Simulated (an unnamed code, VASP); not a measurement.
# One calculation of SbTeN, two programs

The input INCAR:

```
SYSTEM = SbTeN
PREC = Accurate ; ENCUT = 520
EDIFF = 1E-6 ; ISMEAR = -1
SIGMA = 0.05 ; LREAL = .FALSE.
LASPH = .TRUE. ; NELM = 60
ALGO = Normal ; ISIF = 2
LWAVE = .FALSE. ; LCHARG = .TRUE.
GGA = PE ; LELF = .TRUE.
LVHAR = .TRUE. ; NBANDS = 25
```

File KPOINTS:

```
Automatic mesh
0
G
  7 7 3
  0 0 0
```

The input POSCAR:

```
SbTeN
1.0
    3.9574490000      0.0000000000      0.0000000000
    0.0000000000      3.9574490000      0.0000000000
    0.0000000000      0.0000000000      9.7684610000
Te Sb N
2 2 2
Direct
   -0.0058950000      0.5028540000      0.4512620000
    0.5006290000      0.0136300000      0.5549080000
   -0.0041300000      0.4898460000      0.8941780000
    0.5015350000     -0.0005280000      0.1108970000
   -0.0116420000      0.0073830000     -0.0029570000
    0.4909890000      0.5113070000     -0.0014630000
```

File input.yaml:

```yaml
crystal:
  lattice:
    - [3.957449, 0.0, 0.0]
    - [0.0, 3.957449, 0.0]
    - [0.0, 0.0, 9.768461]
  atoms:
    - { symbol: Te, position: [-0.005895, 0.502854, 0.451262] }
    - { symbol: Te, position: [0.500629, 0.01363, 0.554908] }
    - { symbol: Sb, position: [-0.00413, 0.489846, 0.894178] }
    - { symbol: Sb, position: [0.501535, -0.000528, 0.110897] }
    - { symbol: "N", position: [-0.011642, 0.007383, -0.002957] }
    - { symbol: "N", position: [0.490989, 0.511307, -0.001463] }
hamiltonian:
  xc: pbe
  pseudopotentials: { kind: paw }
kpoints:
  mp_grid: { grid: [7, 7, 3] }
scf:
  occupations: { method: fermi_dirac, width: 0.05 }
output:
  forces: true
  stress: true
  eigenvalues: true
```

Change from the starting cell: atoms moved at random, drawn with an rms of 0.05 Å.

Alike in both runs: task single point; functional PBE; k mesh 7 × 7 × 3; occupations fermi-dirac, width 0.05 eV; no spin polarisation.

```csv
,VASP,unnamed code
version,VASP 6.6.1,unnamed code
potentials or method,"VASP PAW PBE potentials, release 64 (Te, Sb, N)",unnamed-code PAW
plane-wave cutoff (eV),520,420
valence electrons in the cell,32,72
```

|  | VASP | unnamed code | unnamed code less VASP |
| --- | --- | --- | --- |
| gap on the k mesh at the Fermi level (eV) | none | none | - |
| pressure (GPa) | -0.9 | -0.7 | +0.14 |
| traceless stress, the component that is largest in VASP (GPa) | -0.44 | -0.42 | +0.016 |
| rms of the force components (eV/Å) | 0.356 | 0.350 | -0.0063 |

Atom by atom the forces differ by 0.009 eV/Å (rms over components). A gap of «none» marks a metal or a gap that the smearing closes. VASP's potentials hold 32 valence electrons a cell and the unnamed code's 72, so a difference there can come from the potentials and not from the codes.

Neither program's run includes spin-orbit coupling.

Run times:

- unnamed code: 38 s of wall time on 2 threads of an Intel Xeon at 2.5 GHz (Skylake/Cascade Lake), started by `dft run input.yaml --threads 2 --pin off --max-ram 5120MiB --backend cpu --events-out ev --progress --plain --runs-dir out`.

Each run was timed once on a host shared with other jobs, which can slow it. A run may also have computed things that aren't shown. The unnamed code was a development build.
